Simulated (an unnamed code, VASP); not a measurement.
# One calculation of Zr3O, two programs

```
Zr O
1.0
     5.36133    0.00000    0.00000
    -2.68066    4.64305    0.00000
     0.00000    0.00000    5.59348
Zr O
6 2
Cartesian
  1.7480 0.0000 0.0000
  0.8740 1.5138 2.7967
  -0.8740 1.5138 0.0000
  3.6133 0.0000 2.7967
  1.8067 3.1292 0.0000
  -1.8067 3.1292 2.7967
  0.0000 3.0954 1.3984
  2.6807 1.5477 4.1951
```

Alike in both runs: task single point; functional PBEsol; k mesh 9 × 9 × 8; occupations gaussian, width 0.15 eV; no spin polarisation.

|  | VASP | unnamed code |
| --- | --- | --- |
| version | VASP 6.6.1 | unnamed code |
| potentials or method | VASP PAW PBE potentials, release 64 (Zr_sv, O) | scalar-relativistic, plane waves, PAW |
| plane-wave cutoff (eV) | 520 | 520 |
| valence electrons in the cell | 84 | 84 |

```tsv
	VASP	unnamed code	unnamed code less VASP
gap on the k mesh at the Fermi level (eV)	none	none	-
pressure (GPa)	-0.8	-1.0	-0.12
traceless stress, the component that is largest in VASP (GPa)	-8.67	-8.67	-0.003
rms of the force components (eV/Å)	0.561	0.565	+0.0040
```

VASP's potentials were made for PBE, not for PBEsol, and the unnamed code warns of the same on its side. Atom by atom the forces differ by 0.004 eV/Å (rms over components). A gap of «none» marks a metal or a gap that the smearing closes. The functional is the same, so the differences come from potentials, cutoffs and numerics.

Time and hardware:

- unnamed code: 9.7 s of wall time on 4 threads of an Intel Xeon Platinum 8375C (Ice Lake), started by `dft run input.yaml --threads 4 --pin off --max-ram 8192MiB --backend cpu --events-out ev --progress --plain --runs-dir out`.

Each time is that of a single run on a shared host, so it is rough. A time includes anything else that the run computed. The unnamed code was a development build. These times show the scale of the cost.
